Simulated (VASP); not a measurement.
Crystal: YZr2.

```
CELL_PARAMETERS angstrom
3.13407 1.80946 4.42640
-3.13407 1.80946 4.42640
0.00000 -3.61892 4.42640
ATOMIC_POSITIONS crystal
Y 0.08934 0.08934 0.08934
Zr 0.66667 0.66667 0.66667
Zr 0.33333 0.33333 0.33333
```

| Quantity | Value |
| --- | --- |
| Program | VASP 6.6.1 |
| Task | relaxation of cell and atoms |
| Functional | PBE |
| Dispersion | D3(BJ) |
| Potentials or basis | VASP PAW PBE potentials, release 64 (Y_sv, Zr_sv) |
| Cutoff | 600 eV |
| k mesh | 3 × 3 × 3 |
| Occupations | gaussian, width 0.1 eV |
| Spin | no spin polarisation |

At the start: pressure -10.5 GPa; volume 50.20 Å³/atom.

Q: How do energy, volume and symmetry change on relaxing?

A: Over 22 steps the energy falls by 1761.6 meV/atom and the volume is 25.08 Å³/atom (-50.0 %); space group R3m (No. 160, to 0.1 Å) before, R-3m (No. 166, to 0.1 Å).

The path:
```
step  energy change (eV)  largest force (eV/Å)  pressure (GPa)  volume (Å³)
   1              0.0000                1.0282          -10.49       150.61
   2             -3.4577                0.8555           -1.86        89.48
   3             -3.4625                0.7984           -1.03        87.92
   4             -3.8622                1.2546           -0.30        82.30
   5             -2.3802                8.0014           21.02        64.18
   6             -3.9660                1.7541            0.66        78.93
   7             -3.9896                2.9206            4.12        73.88
   8             -4.0245                2.2384            2.24        76.08
   9             -4.2578                2.4972            1.90        75.48
  10             -4.2556                3.0491            4.80        73.02
  11             -4.4104                2.7820            2.87        74.34
  12             -4.6999                2.1671            1.73        75.59
  13             -4.9820                2.0679           -1.72        79.39
  14             -4.9968                2.0957           -1.26        78.71
  15             -5.1502                1.3370           -1.02        77.79
  16             -5.2579                0.3537           -0.34        76.21
  17             -5.2603                0.2742           -0.16        75.96
  18             -5.2829                0.1017           -0.11        75.62
  19             -5.2841                0.0914           -0.06        75.52
  20             -5.2842                0.0919           -0.08        75.52
  21             -5.2846                0.0658            0.01        75.41
  22             -5.2848                0.0226            0.17        75.24
```

Final structure:
```
CELL_PARAMETERS angstrom
2.68863 1.55228 3.00465
-2.68863 1.55228 3.00465
0.00000 -3.10457 3.00465
ATOMIC_POSITIONS crystal
Y 0.02946 0.02946 0.02946
Zr 0.69066 0.69066 0.69066
Zr 0.36922 0.36922 0.36922
```

Caveat: the k points lie up to 0.51 Å⁻¹ apart in the final cell, too coarse for converged energies and pressures of a metal; the volume moved by over 15 % at a fixed basis, so the end points are rough.

The PBE+D3(BJ) cell relaxation behind this (3 atoms in its input) needed 31 min on one MPI rank of Intel Xeon 6975P-C (Granite Rapids). The command was `mpirun -np 1 vasp_std > vasp.out`. The host was shared with other jobs, which can slow a run.
